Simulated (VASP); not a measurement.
# Ta3N5 (Cmcm) in VASP: single point with r2SCAN

Aim: the single point of Ta3N5 with r2SCAN.

Program: VASP 6.6.1. These are calculated values, not measurements. Logs are shortened: lines on timing, memory, paths and dates and some standing lists are left out, and cuts for length are marked.

**1. The cell of the first run**

It takes space group Cmcm (No. 63, orthorhombic). The conventional cell has a = 3.935 Å, b = 10.463 Å, c = 10.532 Å, α = 90.00°, β = 90.00°, γ = 90.00°. Ta (site symmetry m2m) has 6 N at 2.08 to 2.17 Å within 2.8 Å. Ta (site symmetry m) has 6 N at 1.98 to 2.31 Å within 2.6 Å. N (site symmetry m2m) has 4 Ta at 2.08 to 2.30 Å and 4 N at 2.73 Å within 2.8 Å. Within 2.9 Å of N (site symmetry m) lie 3 Ta at 1.98 to 2.11 Å and 3 N at 2.65 to 2.81 Å. Within 2.8 Å of N (site symmetry m) lie 4 Ta at 2.08 to 2.31 Å and 5 N at 2.73 to 2.79 Å.

**2. Single point, r2SCAN (13.55 Å³/atom)**

Input file POSCAR:

```
Ta3N5
1.0
    1.9676268101     -5.2317380553      0.0000000000
    1.9676268101      5.2317380553      0.0000000000
    0.0000000000      0.0000000000     10.5317847641
Ta N
6 10
Direct
    0.8030045410      0.1969954590      0.2500000000
    0.1969954590      0.8030045410      0.7500000000
    0.8673738309      0.1326261691      0.5588988999
    0.1326261691      0.8673738309      0.0588988999
    0.1326261691      0.8673738309      0.4411011001
    0.8673738309      0.1326261691      0.9411011001
    0.2384663240      0.7615336760      0.2500000000
    0.7615336760      0.2384663240      0.7500000000
    0.9528979417      0.0471020583      0.1165940363
    0.0471020583      0.9528979417      0.6165940363
    0.0471020583      0.9528979417      0.8834059637
    0.9528979417      0.0471020583      0.3834059637
    0.6934055274      0.3065944726      0.0756180447
    0.3065944726      0.6934055274      0.5756180447
    0.3065944726      0.6934055274      0.9243819553
    0.6934055274      0.3065944726      0.4243819553
```

Input file INCAR.step1:

```
ALGO = Normal
EDIFF = 1E-4
ENCUT = 520
GGA = PE
ISMEAR = 0
KPAR = 4
LASPH = T
LCHARG = F
LREAL = Auto
LWAVE = T
NBANDS = 72
NELM = 60
PREC = Accurate
SIGMA = 0.02
```

Input file INCAR.step2:

```
ALGO = Normal
EDIFF = 1E-7
ENCUT = 520
ISIF = 2
ISMEAR = 0
ISTART = 1
KPAR = 4
LASPH = T
LCHARG = F
LMIXTAU = T
LREAL = Auto
LWAVE = F
METAGGA = R2SCAN
NBANDS = 72
NELM = 60
PREC = Accurate
SIGMA = 0.02
```

Input file KPOINTS:

```
k-points
0
Gamma
  8 8 4
```

Potentials or basis: VASP PAW PBE potentials, release 64 (Ta_pv, N).

Started as:

```
$ cat potpaw_PBE.64/Ta_pv/POTCAR potpaw_PBE.64/N/POTCAR > POTCAR
$ cp INCAR.step1 INCAR
$ mpirun -np 4 vasp_std > vasp.out
$ cp INCAR.step2 INCAR
$ mpirun -np 4 vasp_std > vasp.out
```

OUTCAR:

```text
EDIFF = 1E-7
   ENCUT = 520
   ISIF = 2
   ISMEAR = 0
   ISTART = 1
   LASPH = T
   LREAL = Auto
   METAGGA = R2SCAN
   NELM = 60
   PREC = Accurate

 ion  position               nearest neighbor table
   1  0.803  0.197  0.250-   7 2.08   7 2.08  12 2.11   9 2.11  16 2.17  13 2.17   6 3.32   3 3.32
                             4 3.33   4 3.33   5 3.33   5 3.33
   2  0.197  0.803  0.750-   8 2.08   8 2.08  11 2.11  10 2.11  15 2.17  14 2.17   5 3.32   4 3.32
                             3 3.33   3 3.33   6 3.33   6 3.33
   3  0.867  0.133  0.559-  10 1.98  12 2.05  14 2.08  14 2.08   8 2.30  16 2.31   5 3.04   1 3.32
                             2 3.33   2 3.33   5 3.38   5 3.38
   4  0.133  0.867  0.059-   9 1.98  11 2.05  13 2.08  13 2.08   7 2.30  15 2.31   6 3.04   2 3.32
                             1 3.33   1 3.33   6 3.38   6 3.38
   5  0.133  0.867  0.441-  12 1.98  10 2.05  16 2.08  16 2.08   7 2.30  14 2.31   3 3.04   2 3.32
                             1 3.33   1 3.33   3 3.38   3 3.38
   6  0.867  0.133  0.941-  11 1.98   9 2.05  15 2.08  15 2.08   8 2.30  13 2.31   4 3.04   1 3.32
                             2 3.33   2 3.33   4 3.38   4 3.38
   7  0.238  0.762  0.250-   1 2.08   1 2.08   5 2.30   4 2.30
   8  0.762  0.238  0.750-   2 2.08   2 2.08   6 2.30   3 2.30
   9  0.953  0.047  0.117-   4 1.98   6 2.05   1 2.11
  10  0.047  0.953  0.617-   3 1.98   5 2.05   2 2.11
  11  0.047  0.953  0.883-   6 1.98   4 2.05   2 2.11
  12  0.953  0.047  0.383-   5 1.98   3 2.05   1 2.11
  13  0.693  0.307  0.076-   4 2.08   4 2.08   1 2.17   6 2.31
  14  0.307  0.693  0.576-   3 2.08   3 2.08   2 2.17   5 2.31
  15  0.307  0.693  0.924-   6 2.08   6 2.08   2 2.17   4 2.31
  16  0.693  0.307  0.424-   5 2.08   5 2.08   1 2.17   3 2.31

  LATTYP: Found a base centered orthorhombic cell.
 ALAT       =     3.9352536202
 B/A-ratio  =     2.6589076894
 C/A-ratio  =     2.6762658219

  Lattice vectors:

 A1 = (   1.9676268101,  -5.2317380553,   0.0000000000)
 A2 = (   1.9676268101,   5.2317380553,   0.0000000000)
 A3 = (   0.0000000000,   0.0000000000,  10.5317847641)

Analysis of symmetry for initial positions (statically):
=====================================================================
 Subroutine PRICEL returns:
 Original cell was already a primitive cell.

 Routine SETGRP: Setting up the symmetry group for a
 base centered orthorhombic supercell.

 Subroutine GETGRP returns: Found  8 space group operations
 (whereof  4 operations were pure point group operations)
 out of a pool of  8 trial point group operations.

The static configuration has the point symmetry C_2h.
 The point group associated with its full space group is D_2h.

Analysis of symmetry for dynamics (positions and initial velocities):
=====================================================================
 Subroutine PRICEL returns:
 Original cell was already a primitive cell.

 Routine SETGRP: Setting up the symmetry group for a
 base centered orthorhombic supercell.

 Subroutine GETGRP returns: Found  8 space group operations
 (whereof  4 operations were pure point group operations)
 out of a pool of  8 trial point group operations.

The dynamic configuration has the point symmetry C_2h.
 The point group associated with its full space group is D_2h.

 Subroutine INISYM returns: Found  8 space group operations
 (whereof  4 operations are pure point group operations),
 and found     1 'primitive' translations

----------------------------------------------------------------------------------------

                                     Primitive cell

  volume of cell :     216.8307

  direct lattice vectors                    reciprocal lattice vectors
     1.967626810 -5.231738055  0.000000000     0.254113228 -0.095570534  0.000000000
     1.967626810  5.231738055  0.000000000     0.254113228  0.095570534  0.000000000
     0.000000000  0.000000000 10.531784764     0.000000000  0.000000000  0.094950668

  length of vectors
     5.589511458  5.589511458 10.531784764     0.271490809  0.271490809  0.094950668

  position of ions in fractional coordinates (direct lattice)
     0.803004541  0.196995459  0.250000000
     0.196995459  0.803004541  0.750000000
     0.867373831  0.132626169  0.558898900
     0.132626169  0.867373831  0.058898900
     0.132626169  0.867373831  0.441101100
     0.867373831  0.132626169  0.941101100
[... 8 lines left out ...]
     0.306594473  0.693405527  0.924381955
     0.693405527  0.306594473  0.424381955

  ion indices of the primitive-cell ions
   primitive index   ion index
                 1           1
                 2           2
                 3           3
                 4           4
                 5           5
                 6           6
[... 8 lines left out ...]
                15          15
                16          16

----------------------------------------------------------------------------------------

 KPOINTS: k-points

Automatic generation of k-mesh.
 Grid dimensions read from file:
 generate k-points for:    8    8    4

 Generating k-lattice:

  Cartesian coordinates                     Fractional coordinates (reciprocal lattice)
     0.031764153 -0.011946317  0.000000000     0.125000000 -0.000000000  0.000000000
     0.031764153  0.011946317  0.000000000    -0.000000000  0.125000000  0.000000000
     0.000000000  0.000000000  0.023737667     0.000000000  0.000000000  0.250000000

  Length of vectors
     0.033936351  0.033936351  0.023737667

  Shift w.r.t. Gamma in fractional coordinates (k-lattice)
     0.000000000  0.000000000  0.000000000

 Subroutine IBZKPT returns following result:
 ===========================================

 Found     63 irreducible k-points:

 Following reciprocal coordinates:
            Coordinates               Weight
  0.000000  0.000000  0.000000      1.000000
  0.125000  0.000000  0.000000      4.000000
  0.250000  0.000000  0.000000      4.000000
  0.375000 -0.000000  0.000000      4.000000
  0.500000  0.000000  0.000000      2.000000
  0.125000  0.125000  0.000000      2.000000
[... 16 lines left out ...]
  0.125000  0.000000  0.250000      8.000000
  0.250000  0.000000  0.250000      8.000000
 [... further k-points ...]
   k-points           NKPTS =     63   k-points in BZ     NKDIM =     63   number of bands    NBANDS=     72
   number of dos      NEDOS =    301   number of ions     NIONS =     16
   total plane-waves  NPLWV = 141120
   dimension x,y,z NGX =    42 NGY =   42 NGZ =   80
   dimension x,y,z NGXF=    84 NGYF=   84 NGZF=  160
   ions per type =               6  10
   NGX,Y,Z   is equivalent  to a cutoff of  12.49, 12.49, 12.63 a.u.
   NGXF,Y,Z  is equivalent  to a cutoff of  24.98, 24.98, 25.26 a.u.
 SYSTEM =  unknown system
   PREC   = accura    normal or accurate (medium, high low for compatibility)
   ISTART =      1    job   : 0-new  1-cont  2-samecut
   ICHARG =      0    charge: 1-file 2-atom 10-const
   ISPIN  =      1    spin polarized calculation?
   LNONCOLLINEAR =      F non collinear calculations
   LSORBIT =      F    spin-orbit coupling
   LASPH  =      T    aspherical Exc in radial PAW
   ENCUT  =  520.0 eV  38.22 Ry    6.18 a.u.  10.39 10.39 19.58*2*pi/ulx,y,z
   NELM   =     60;   NELMIN=  2; NELMDL=  0     # of ELM steps
   EDIFF  = 0.1E-06   stopping-criterion for ELM
   LREAL  =      T    real-space projection
   EDIFFG = 0.1E-05   stopping-criterion for IOM
   NSW    =      0    number of steps for IOM
   IBRION =     -1    ionic relax: 0-MD 1-quasi-New 2-CG
   NFREE  =      0    steps in history (QN), initial steepest desc. (CG)
   ISIF   =      2    stress and relaxation
   ISYM   =      2    0-nonsym 1-usesym 2-fastsym
   POTIM  = 0.5000    time-step for ionic-motion
   TEBEG  =    0.0;   TEEND  =   0.0 temperature during run
   PSTRESS=    0.0 pullay stress
   NELECT =     116.0000    total number of electrons
   NUPDOWN=      -1.0000    fix difference up-down
   EMIN   =  10.00;   EMAX   =-10.00  energy-range for DOS
   EFERMI =   0.00;   METHOD = LEGACY
   ISMEAR =     0;   SIGMA  =   0.02  broadening in eV -4-tet -1-fermi 0-gaus
   EFERMI_NEDOS =   21; number of points for ismear=-14 and -15
   IALGO  =     38    algorithm
   IMIX   =      4    mixing-type and parameters
     AMIX     =   0.40;   BMIX     =  1.00
     AMIX_MAG =   1.60;   BMIX_MAG =  1.00
  volume/ion in A,a.u.               =      13.55        91.45
  Fermi-wavevector in a.u.,A,eV,Ry     =   1.328987  2.511420 24.030682  1.766205
  Thomas-Fermi vector in A             =   2.458183
   LORBIT       =      0    0 simple, 1 ext, 2 COOP (PROOUT), +10 PAW based schemes
   METAGGA = R2SCAN    functional components
   LHFCALC =     F    Hartree Fock is set to
   AEXX    =    0.0000 exact exchange contribution
   IVDW    =     0    specifies the selected vdW correction
   LEPSILON=     F    determine dielectric tensor
   LRPA    =     F    only Hartree local field effects (RPA)
 non-spin polarized calculation
 Gauss-broadening in eV      SIGMA  =   0.02
  energy-cutoff  :      520.00
  volume of cell :      216.83
 maximum number of plane-waves:      5899
 NGX is ok and might be reduce to    42

 number of electron     116.0000002 magnetization

 Free energy of the ion-electron system (eV)
  ---------------------------------------------------
  ext. energy  EPLUGINS =         0.00000000
  ---------------------------------------------------
  free energy    TOTEN  =      -402.98649769 eV

  energy without entropy =     -402.98649769  energy(sigma->0) =     -402.98649769

 E-fermi :   3.3881     XC(G=0): -11.6688

 val. band max:        3.1800687772   @ k =   0.1250   0.1250   0.0000
 cond. band min:       4.7995977263   @ k =   0.5000   0.5000   0.0000
 fundamental gap:      1.6195289491
 Fermi energy:         3.3881365366

 k-point     1 :       0.0000    0.0000    0.0000
  band No.  band energies     occupation
      1     -32.9993      2.00000
      2     -32.9751      2.00000
      3     -32.9621      2.00000
      4     -32.8780      2.00000
      5     -32.8719      2.00000
      6     -32.8683      2.00000
[... 62 lines left out ...]
     69       7.1833      0.00000
     70       7.4118      0.00000

 k-point     2 :       0.1250    0.0000    0.0000
  band No.  band energies     occupation
      1     -32.9981      2.00000
      2     -32.9801      2.00000
      3     -32.9523      2.00000
      4     -32.8859      2.00000
      5     -32.8770      2.00000
      6     -32.8747      2.00000
[... 62 lines left out ...]
     69       7.2344      0.00000
     70       7.3665      0.00000

 k-point     3 :       0.2500    0.0000    0.0000
  band No.  band energies     occupation
      1     -32.9978      2.00000
      2     -32.9807      2.00000
      3     -32.9410      2.00000
      4     -32.9134      2.00000
      5     -32.8902      2.00000
      6     -32.8880      2.00000
[... 1522 lines left out ...]
     69       7.3020      0.00000
     70       7.3461      0.00000

 k-point    24 :       0.2500    0.0000    0.2500
  band No.  band energies     occupation
      1     -32.9928      2.00000
      2     -32.9798      2.00000
      3     -32.9443      2.00000
      4     -32.9287      2.00000
      5     -32.8951      2.00000
      6     -32.8910      2.00000
[... 62 lines left out ...]
     69       7.0576      0.00000
     70       7.1685      0.00000

 [... further k-points ...]

 [bands above 70 left out]

------------------------ aborting loop because EDIFF is reached ----------------------------------------

  FORCE on cell =-STRESS in cart. coord.  units (eV):
  Direction    XX          YY          ZZ          XY          YZ          ZX
  --------------------------------------------------------------------------------------
  -------------------------------------------------------------------------------------
  Total      -16.4954083    -16.3541211    -16.5397025      0.0000000      0.0000000      0.0000000
  in kB     -121.8857570   -120.8417757   -122.2130502      0.0000000      0.0000000      0.0000000
  external PRESSURE =    -121.6468610 kB  Pullay stress =       0.0000000 kB

 VOLUME and BASIS-vectors are now :
 -----------------------------------------------------------------------------
  energy-cutoff  :      520.00
  volume of cell :      216.83
      direct lattice vectors                 reciprocal lattice vectors
     1.967626810 -5.231738055  0.000000000     0.254113228 -0.095570534  0.000000000
     1.967626810  5.231738055  0.000000000     0.254113228  0.095570534  0.000000000
     0.000000000  0.000000000 10.531784764     0.000000000  0.000000000  0.094950668

 POSITION                                       TOTAL-FORCE (eV/Angst)
 -----------------------------------------------------------------------------------
      1.96763     -3.17048      2.63295         0.000000     -0.018040     -0.000000
      1.96763      3.17048      7.89884         0.000000      0.018040     -0.000000
      1.96763     -3.84401      5.88620         0.000000      0.020963      0.013044
      1.96763      3.84401      0.62031         0.000000     -0.020963      0.013044
      1.96763      3.84401      4.64558         0.000000     -0.020963     -0.013044
      1.96763     -3.84401      9.91147         0.000000      0.020963     -0.013044
[... 8 lines left out ...]
      1.96763      2.02369      9.73539         0.000000     -0.018814      0.002017
      1.96763     -2.02369      4.46950         0.000000      0.018814      0.002017
 -----------------------------------------------------------------------------------
    total drift:                                0.000000      0.000000      0.000000

  FREE ENERGIE OF THE ION-ELECTRON SYSTEM (eV)
  ---------------------------------------------------
  free  energy   TOTEN  =      -402.9864976894 eV

  energy  without entropy=     -402.9864976894  energy(sigma->0) =     -402.98649769
```

Run time: 42 min. Hardware: 4 MPI ranks of Oxide Virtual Turin-like, shared host; peak memory 0.81 GiB.

Results:

```
Free energy            : -402.9865 eV
Pressure               : -12.2 GPa
Largest force          : 0.059 eV/Å
Band gap on the k mesh : 1.62 eV (least direct gap 1.79 eV)
```

Forces in eV/Å, atoms in the order of the input:
```
Ta   0.000 -0.018  0.000
Ta   0.000  0.018  0.000
Ta   0.000  0.021  0.013
Ta   0.000 -0.021  0.013
Ta   0.000 -0.021 -0.013
Ta   0.000  0.021 -0.013
N    0.000 -0.001  0.000
N    0.000  0.001  0.000
N    0.000  0.026  0.053
N    0.000 -0.026  0.053
N    0.000 -0.026 -0.053
N    0.000  0.026 -0.053
N    0.000  0.019 -0.002
N    0.000 -0.019 -0.002
N    0.000 -0.019  0.002
N    0.000  0.019  0.002
```

Stress tensor (GPa, compression positive):
```
-12.19   0.00   0.00
  0.00 -12.08   0.00
  0.00   0.00 -12.22
```

Levels at points of the mesh, in eV from the valence-band top:
```tsv
k point	band 56	band 57	band 58	band 59	band 60	band 61
(0.00, 0.00, 0.00)	-0.50	-0.31	-0.01	1.85	2.02	2.41
(0.50, 0.00, 0.00)	-0.99	-0.62	-0.39	2.09	2.11	2.87
(0.50, 0.50, 0.00)	-0.94	-0.86	-0.24	1.62	2.11	2.62
(0.00, 0.00, 0.50)	-0.65	-0.54	-0.54	1.95	1.95	2.73
(0.50, 0.00, 0.50)	-0.74	-0.51	-0.51	2.24	2.24	2.90
(0.50, 0.50, 0.50)	-1.15	-0.52	-0.52	1.89	1.89	2.89
```

Caveat: the cell stands under tension; the PAW data sets were made with another functional, which shifts forces and pressure a little; spin-orbit coupling is left out, which moves the levels of the heavy elements.
